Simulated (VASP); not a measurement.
# Li8Cl7 (a cell with a defect) in VASP: a series of runs

The runs below take Li8Cl7 (a cell with a defect) through single point, with PBE.

Program: VASP 6.6.1. These are calculated values, not measurements. Logs are shortened: lines on timing, memory, paths and dates and some standing lists are left out, and cuts for length are marked.

## (1) The cell of the first run

The cell holds a defect, 15 atoms: a = 7.414 Å, b = 7.414 Å, c = 7.851 Å, α = 105.35°, β = 105.35°, γ = 116.06°.

## (2) Single point, PBE

Input file INCAR:

```
SYSTEM = Li8Cl7
PREC     = Accurate       ! precision mode
ENCUT    = 520            ! plane-wave cutoff, eV
EDIFF    = 1E-6           ! SCF threshold, eV
ISMEAR   = 0              ! smearing method
SIGMA    = 0.05           ! smearing width, eV
LREAL    = Auto         
LASPH    = .TRUE.         ! aspherical terms in the spheres
NELM     = 80             ! most SCF steps
ALGO     = Normal         ! electronic algorithm
ISIF     = 2              ! what is computed and relaxed
LWAVE    = .FALSE.        ! write WAVECAR
LCHARG   = .FALSE.        ! write CHGCAR
GGA      = PE             ! functional
NBANDS   = 50             ! bands
```

Input file KPOINTS:

```
regular mesh
0
G
  4 4 4
  0 0 0
```

Input file POSCAR:

```
Li8Cl7
1.0
   -1.9626901213      3.3994790095     -6.2893910683
   -1.9626901213      3.3994790095      6.2893910683
    7.8507604851      0.0000000001      0.0000000000
Li Cl
8 7
Direct
    0.7281466169      0.6052038722      0.3333504873
    0.2275113489      0.1067848761      0.3342962638
    0.7277092907      0.6052723184      0.8337906689
    0.2285183866      0.1060814143      0.8337906546
    0.1443230764      0.5224420349      0.1659587373
    0.6435166239      0.0216355932      0.1659586594
    0.1438424260      0.5220866748      0.6659291769
    0.6450649473      0.0212803937      0.6663454360
    0.4176908129      0.9157399826      0.3334309402
    0.9179291490      0.4147891843      0.8325224187
    0.4177332421      0.9145932665      0.8325224148
    0.8346750925      0.8322518054      0.1677423427
    0.3354906601      0.3330673730      0.1677423798
    0.8356626684      0.8304252774      0.6660878729
    0.3341210495      0.3330770693      0.6671981863
```

Potentials or basis: VASP PAW PBE potentials, release 64 (Li_sv, Cl).

Command:

```console
$ cat potpaw_PBE.64/Li_sv/POTCAR potpaw_PBE.64/Cl/POTCAR > POTCAR
$ mpirun -np 1 vasp_std > vasp.out
```

OUTCAR:

```text
SYSTEM = Li8Cl7
   PREC = Accurate
   ENCUT = 520
   EDIFF = 1E-6
   ISMEAR = 0
   LREAL = Auto
   LASPH = .TRUE.
   NELM = 80
   ISIF = 2
   GGA = PE

 ion  position               nearest neighbor table
   1  0.728  0.605  0.333-  14 2.38  13 2.38  12 2.38
   2  0.228  0.107  0.334-  15 2.39  12 2.39  13 2.39   9 2.40
   3  0.728  0.605  0.834-  15 2.39  14 2.39  12 2.39  10 2.39
   4  0.229  0.106  0.834-  15 2.39  14 2.39  13 2.39  11 2.39
   5  0.144  0.522  0.166-  10 2.39   9 2.39  13 2.39
   6  0.644  0.022  0.166-  11 2.39   9 2.39  12 2.39
   7  0.144  0.522  0.666-  10 2.39  11 2.39  15 2.39
   8  0.645  0.021  0.666-  11 2.39  10 2.39   9 2.39  14 2.40
   9  0.418  0.916  0.333-   5 2.39   6 2.39   8 2.39   2 2.40
  10  0.918  0.415  0.833-   7 2.39   5 2.39   8 2.39   3 2.39
  11  0.418  0.915  0.833-   7 2.39   6 2.39   8 2.39   4 2.39
  12  0.835  0.832  0.168-   1 2.38   2 2.39   3 2.39   6 2.39
  13  0.335  0.333  0.168-   1 2.38   2 2.39   4 2.39   5 2.39
  14  0.836  0.830  0.666-   1 2.38   4 2.39   3 2.39   8 2.40
  15  0.334  0.333  0.667-   2 2.39   7 2.39   4 2.39   3 2.39

  LATTYP: Found a face centered orthorhombic cell.
 ALAT       =     7.8507604850
 B/A-ratio  =     1.6022374088
 C/A-ratio  =     1.7320508076

  Lattice vectors:

 A1 = (   5.8880703638,   3.3994790096,   6.2893910683)
 A2 = (   3.9253802425,   6.7989580191,   0.0000000000)
 A3 = (  -1.9626901213,   3.3994790095,   6.2893910683)

Analysis of symmetry for initial positions (statically):
=====================================================================
 Subroutine PRICEL returns:
 Original cell was already a primitive cell.

 Routine SETGRP: Setting up the symmetry group for a
 face centered orthorhombic supercell.

 Subroutine GETGRP returns: Found  2 space group operations
 (whereof  2 operations were pure point group operations)
 out of a pool of  8 trial point group operations.

The static configuration has the point symmetry C_1h.

Analysis of symmetry for dynamics (positions and initial velocities):
=====================================================================
 Subroutine PRICEL returns:
 Original cell was already a primitive cell.

 Routine SETGRP: Setting up the symmetry group for a
 face centered orthorhombic supercell.

 Subroutine GETGRP returns: Found  2 space group operations
 (whereof  2 operations were pure point group operations)
 out of a pool of  8 trial point group operations.

The dynamic configuration has the point symmetry C_1h.

 Subroutine INISYM returns: Found  2 space group operations
 (whereof  2 operations are pure point group operations),
 and found     1 'primitive' translations

----------------------------------------------------------------------------------------

                                     Primitive cell

  volume of cell :     335.7088

  direct lattice vectors                    reciprocal lattice vectors
    -1.962690121  3.399479009 -6.289391068    -0.000000000  0.147081361 -0.079498952
    -1.962690121  3.399479009  6.289391068    -0.000000000  0.147081361  0.079498952
     7.850760485  0.000000000  0.000000000     0.127376195  0.073540681  0.000000000

  length of vectors
     7.413841788  7.413841788  7.850760485     0.167191537  0.167191537  0.147081361

  position of ions in fractional coordinates (direct lattice)
     0.728146617  0.605203872  0.333350487
     0.227511349  0.106784876  0.334296264
     0.727709291  0.605272318  0.833790669
     0.228518387  0.106081414  0.833790655
     0.144323076  0.522442035  0.165958737
     0.643516624  0.021635593  0.165958659
     0.143842426  0.522086675  0.665929177
     0.645064947  0.021280394  0.666345436
     0.417690813  0.915739983  0.333430940
     0.917929149  0.414789184  0.832522419
     0.417733242  0.914593266  0.832522415
     0.834675092  0.832251805  0.167742343
     0.335490660  0.333067373  0.167742380
     0.835662668  0.830425277  0.666087873
     0.334121049  0.333077069  0.667198186

  ion indices of the primitive-cell ions
   primitive index   ion index
                 1           1
                 2           2
                 3           3
                 4           4
                 5           5
                 6           6
                 7           7
                 8           8
                 9           9
                10          10
                11          11
                12          12
                13          13
                14          14
                15          15

----------------------------------------------------------------------------------------

 KPOINTS: regular mesh

Automatic generation of k-mesh.
 Grid dimensions read from file:
 generate k-points for:    4    4    4

 Generating k-lattice:

  Cartesian coordinates                     Fractional coordinates (reciprocal lattice)
    -0.000000000  0.036770340 -0.019874738     0.250000000 -0.000000000  0.000000000
    -0.000000000  0.036770340  0.019874738    -0.000000000  0.250000000  0.000000000
     0.031844049  0.018385170  0.000000000     0.000000000  0.000000000  0.250000000

  Length of vectors
     0.041797884  0.041797884  0.036770340

  Shift w.r.t. Gamma in fractional coordinates (k-lattice)
     0.000000000  0.000000000  0.000000000

 Subroutine IBZKPT returns following result:
 ===========================================

 Found     24 irreducible k-points:

 Following reciprocal coordinates:
            Coordinates               Weight
  0.000000  0.000000  0.000000      1.000000
  0.250000  0.000000  0.000000      4.000000
 -0.000000 -0.250000  0.000000      4.000000
  0.500000  0.000000  0.000000      2.000000
  0.000000  0.500000  0.000000      2.000000
  0.250000  0.250000  0.000000      4.000000
[... 16 lines left out ...]
 -0.250000  0.250000  0.500000      2.000000
  0.500000  0.500000  0.500000      1.000000
   k-points           NKPTS =     24   k-points in BZ     NKDIM =     24   number of bands    NBANDS=     50
   number of dos      NEDOS =    301   number of ions     NIONS =     15
   total plane-waves  NPLWV = 188160
   dimension x,y,z NGX =    56 NGY =   56 NGZ =   60
   dimension x,y,z NGXF=   112 NGYF=  112 NGZF=  120
   ions per type =               8   7
   NGX,Y,Z   is equivalent  to a cutoff of  12.56, 12.56, 12.71 a.u.
   NGXF,Y,Z  is equivalent  to a cutoff of  25.11, 25.11, 25.41 a.u.
 SYSTEM =  Li8Cl7
   PREC   = accura    normal or accurate (medium, high low for compatibility)
   ISTART =      0    job   : 0-new  1-cont  2-samecut
   ICHARG =      2    charge: 1-file 2-atom 10-const
   ISPIN  =      1    spin polarized calculation?
   LNONCOLLINEAR =      F non collinear calculations
   LSORBIT =      F    spin-orbit coupling
   LASPH  =      T    aspherical Exc in radial PAW
   ENCUT  =  520.0 eV  38.22 Ry    6.18 a.u.  13.78 13.78 14.60*2*pi/ulx,y,z
   NELM   =     80;   NELMIN=  2; NELMDL= -5     # of ELM steps
   EDIFF  = 0.1E-05   stopping-criterion for ELM
   LREAL  =      T    real-space projection
   EDIFFG = 0.1E-04   stopping-criterion for IOM
   NSW    =      0    number of steps for IOM
   IBRION =     -1    ionic relax: 0-MD 1-quasi-New 2-CG
   NFREE  =      0    steps in history (QN), initial steepest desc. (CG)
   ISIF   =      2    stress and relaxation
   ISYM   =      2    0-nonsym 1-usesym 2-fastsym
   POTIM  = 0.5000    time-step for ionic-motion
   TEBEG  =    0.0;   TEEND  =   0.0 temperature during run
   PSTRESS=    0.0 pullay stress
   NELECT =      73.0000    total number of electrons
   NUPDOWN=      -1.0000    fix difference up-down
   EMIN   =  10.00;   EMAX   =-10.00  energy-range for DOS
   EFERMI =   0.00;   METHOD = LEGACY
   ISMEAR =     0;   SIGMA  =   0.05  broadening in eV -4-tet -1-fermi 0-gaus
   EFERMI_NEDOS =   21; number of points for ismear=-14 and -15
   IALGO  =     38    algorithm
   IMIX   =      4    mixing-type and parameters
     AMIX     =   0.40;   BMIX     =  1.00
     AMIX_MAG =   1.60;   BMIX_MAG =  1.00
  volume/ion in A,a.u.               =      22.38       151.03
  Fermi-wavevector in a.u.,A,eV,Ry     =   0.984453  1.860346 13.186049  0.969147
  Thomas-Fermi vector in A             =   2.115687
   LORBIT       =      0    0 simple, 1 ext, 2 COOP (PROOUT), +10 PAW based schemes
   GGA     = PE    functional components
   LHFCALC =     F    Hartree Fock is set to
   AEXX    =    0.0000 exact exchange contribution
   IVDW    =     0    specifies the selected vdW correction
   LEPSILON=     F    determine dielectric tensor
   LRPA    =     F    only Hartree local field effects (RPA)
 non-spin polarized calculation
 Gauss-broadening in eV      SIGMA  =   0.05
  energy-cutoff  :      520.00
  volume of cell :      335.71
 maximum number of plane-waves:      9073
   NGX = 27   NGY = 27   NGZ = 29

 number of electron      73.0000006 magnetization

 Free energy of the ion-electron system (eV)
  ---------------------------------------------------
  ext. energy  EPLUGINS =         0.00000000
  ---------------------------------------------------
  free energy    TOTEN  =       -52.80736190 eV

  energy without entropy =      -52.79852490  energy(sigma->0) =      -52.80294340

 E-fermi :   2.9728     XC(G=0):  -7.3576

 val. band max:        2.9590249269   @ k =   0.0000  -0.2500  -0.2500
 cond. band min:       2.9746044602   @ k =  -0.2500  -0.2500   0.2500
 fundamental gap:      0.0155795333
 Fermi energy:         2.9727751064

 k-point     1 :       0.0000    0.0000    0.0000
  band No.  band energies     occupation
      1     -44.8391      2.00000
      2     -44.8381      2.00000
      3     -44.8333      2.00000
      4     -44.8330      2.00000
      5     -44.6801      2.00000
      6     -44.6793      2.00000
[... 40 lines left out ...]
     47       7.3559      0.00000
     48       7.4358      0.00000

 k-point     2 :       0.2500    0.0000    0.0000
  band No.  band energies     occupation
      1     -44.8391      2.00000
      2     -44.8381      2.00000
      3     -44.8333      2.00000
      4     -44.8330      2.00000
      5     -44.6800      2.00000
      6     -44.6793      2.00000
[... 40 lines left out ...]
     47       7.3662      0.00000
     48       7.6268      0.00000

 k-point     3 :      -0.0000   -0.2500    0.0000
  band No.  band energies     occupation
      1     -44.8391      2.00000
      2     -44.8381      2.00000
      3     -44.8333      2.00000
      4     -44.8330      2.00000
      5     -44.6800      2.00000
      6     -44.6793      2.00000
[... 1060 lines left out ...]
     47       7.5213      0.00000
     48       7.8072      0.00000

 k-point    24 :       0.5000    0.5000    0.5000
  band No.  band energies     occupation
      1     -44.8391      2.00000
      2     -44.8381      2.00000
      3     -44.8333      2.00000
      4     -44.8330      2.00000
      5     -44.6799      2.00000
      6     -44.6795      2.00000
[... 40 lines left out ...]
     47       7.6904      0.00000
     48       7.9465      0.00000
 [bands above 48 left out]

------------------------ aborting loop because EDIFF is reached ----------------------------------------

  FORCE on cell =-STRESS in cart. coord.  units (eV):
  Direction    XX          YY          ZZ          XY          YZ          ZX
  --------------------------------------------------------------------------------------
  -------------------------------------------------------------------------------------
  Total       -0.6015731     -0.6203665     -0.6182285      0.0162755     -0.0004302     -0.0007452
  in kB       -2.8710207     -2.9607123     -2.9505086      0.0776752     -0.0020533     -0.0035564
  external PRESSURE =      -2.9274139 kB  Pullay stress =       0.0000000 kB

 VOLUME and BASIS-vectors are now :
 -----------------------------------------------------------------------------
  energy-cutoff  :      520.00
  volume of cell :      335.71
      direct lattice vectors                 reciprocal lattice vectors
    -1.962690121  3.399479009 -6.289391068    -0.000000000  0.147081361 -0.079498952
    -1.962690121  3.399479009  6.289391068    -0.000000000  0.147081361  0.079498952
     7.850760485  0.000000000  0.000000000     0.127376195  0.073540681  0.000000000

 POSITION                                       TOTAL-FORCE (eV/Angst)
 -----------------------------------------------------------------------------------
      0.00010      4.53270     -0.77324         0.002793      0.001612      0.005633
      1.96836      1.13643     -0.75930         0.003397      0.001961      0.012565
      3.92966      4.53144     -0.77005        -0.003734     -0.005216     -0.004477
      5.88918      1.13746     -0.77005        -0.006384     -0.000626     -0.004477
     -0.00575      2.26665      2.37814        -0.001400     -0.002753      0.000605
     -0.00259      2.26117     -3.91125        -0.003084      0.000164      0.000605
      3.92104      2.26381      2.37893         0.000292      0.000168     -0.009793
      3.92349      2.26523     -3.92322         0.000128      0.000074      0.001050
      0.00058      4.53297      3.13243        -0.000663     -0.000383     -0.001372
      3.92022      4.53055     -3.16444         0.000447      0.002251     -0.001994
      3.92099      4.52922      3.12495         0.002173     -0.000738     -0.001994
     -1.95476      5.66668     -0.01524         0.012357      0.002700      0.001211
      0.00473      2.27275     -0.01524         0.008517      0.009352      0.001211
      1.95928      5.66383     -0.03294        -0.012810     -0.007396     -0.015202
      3.92851      2.26813     -0.00657        -0.002029     -0.001171      0.016430
 -----------------------------------------------------------------------------------
    total drift:                               -0.000749     -0.000388      0.004987

  FREE ENERGIE OF THE ION-ELECTRON SYSTEM (eV)
  ---------------------------------------------------
  free  energy   TOTEN  =       -52.8073619034 eV

  energy  without entropy=      -52.7985249040  energy(sigma->0) =      -52.80294340
```

It took 17 min on 1 thread of Oxide Virtual Turin-like, shared host; peak memory 0.51 GiB.

Results:

```
Free energy            : -52.8074 eV
Largest force          : 0.021 eV/Å
Band gap on the k mesh : zero (an odd number of electrons rules out a gap without spin polarisation)
```

Forces in eV/Å, atoms in the order of the input:
```
Li   0.003  0.002  0.006
Li   0.003  0.002  0.013
Li  -0.004 -0.005 -0.004
Li  -0.006 -0.001 -0.004
Li  -0.001 -0.003  0.001
Li  -0.003  0.000  0.001
Li   0.000  0.000 -0.010
Li   0.000  0.000  0.001
Cl  -0.001  0.000 -0.001
Cl   0.000  0.002 -0.002
Cl   0.002 -0.001 -0.002
Cl   0.012  0.003  0.001
Cl   0.009  0.009  0.001
Cl  -0.013 -0.007 -0.015
Cl  -0.002 -0.001  0.016
```

Caveat: the cutoff is under 1.25 times the usual one of these potentials, so pressure, stress and relaxed cells hold a basis-set (Pulay) error; an odd number of electrons without spin polarisation forces a metal; a magnetic or distorted state may lie lower.

## (3) Single point, PBE

Input file INCAR:

```
PREC = Accurate
ENCUT = 520
EDIFF = 1E-7
ISMEAR = 0
SIGMA = 0.05
LREAL = Auto
LASPH = True
NELM = 80
ALGO = Normal
ISIF = 2
LWAVE = False
LCHARG = False
GGA = PE
NBANDS = 50
```

Input file KPOINTS:

```
regular mesh
0
Gamma
  4 4 4
```

Input file POSCAR:

```
Li8Cl7
1.0
   -1.9626901213      3.3994790095     -6.2893910683
   -1.9626901213      3.3994790095      6.2893910683
    7.8507604851      0.0000000001      0.0000000000
Li Cl
8 7
Direct
    0.7283707111      0.6064794196      0.3340412906
    0.2275619121      0.1056706206      0.3340412951
    0.7287186443      0.6049371857      0.8336559414
    0.2279161355      0.1061588792      0.8340749592
    0.1447870686      0.5218574359      0.1666445672
    0.6432140227      0.0224903378      0.1657045040
    0.1447228041      0.5222894038      0.6662098890
    0.6439204698      0.0214870804      0.6662098322
    0.4169362441      0.9145057172      0.3322586378
    0.9195703312      0.4143390671      0.8339093787
    0.4169234513      0.9158763652      0.8327998346
    0.8342603524      0.8323111970      0.1665716995
   -0.0822471588      0.4153223143      0.3322585528
    0.8354055500      0.8322685213      0.6674764101
    0.3352078740      0.3320708454      0.6674764006
```

Potentials or basis: VASP PAW PBE potentials, release 64 (Li_sv, Cl).

Command:

```console
$ cat potpaw_PBE.64/Li_sv/POTCAR potpaw_PBE.64/Cl/POTCAR > POTCAR
$ mpirun -np 1 vasp_std > vasp.out
```

Wall time 20 min (1 thread of Oxide Virtual Turin-like, shared host); peak memory 0.51 GiB.

The run converged. Its results:

```yaml
Free_energy: -52.8074 eV
Largest_force: 0.021 eV/Å
Band_gap_on_the_k_mesh: zero (an odd number of electrons rules out a gap without spin polarisation)
```

Forces on the atoms (eV/Å):
```
Li   0.003  0.000  0.001
Li   0.002  0.003  0.001
Li   0.000  0.000  0.001
Li  -0.001  0.000 -0.010
Li  -0.003 -0.002  0.006
Li  -0.003 -0.002  0.012
Li   0.004  0.005 -0.005
Li   0.006  0.001 -0.005
Cl  -0.008 -0.009  0.001
Cl   0.013  0.007 -0.015
Cl   0.002  0.001  0.016
Cl   0.001  0.000 -0.001
Cl  -0.012 -0.003  0.001
Cl  -0.002  0.001 -0.002
Cl   0.000 -0.002 -0.002
```

Levels at points of the mesh, in eV from the Fermi level:
```tsv
k point	band 35	band 36	band 37	band 38	band 39	band 40
(0.00, 0.00, 0.00)	-4.85	-4.82	-0.55	1.86	2.45	2.63
(0.50, 0.00, 0.00)	-5.00	-4.99	0.06	1.78	2.53	2.67
(0.00, 0.50, 0.00)	-5.00	-4.99	0.06	1.74	2.60	2.71
(0.50, 0.50, 0.00)	-4.95	-4.95	-0.08	1.82	2.50	2.74
(0.00, 0.00, 0.50)	-4.91	-4.90	-0.06	1.63	2.71	2.79
(0.50, 0.50, 0.50)	-5.16	-5.14	0.20	2.02	2.23	2.70
```

Caveat: the cutoff is under 1.25 times the usual one of these potentials, so pressure, stress and relaxed cells hold a basis-set (Pulay) error; an odd number of electrons without spin polarisation forces a metal; a magnetic or distorted state may lie lower.
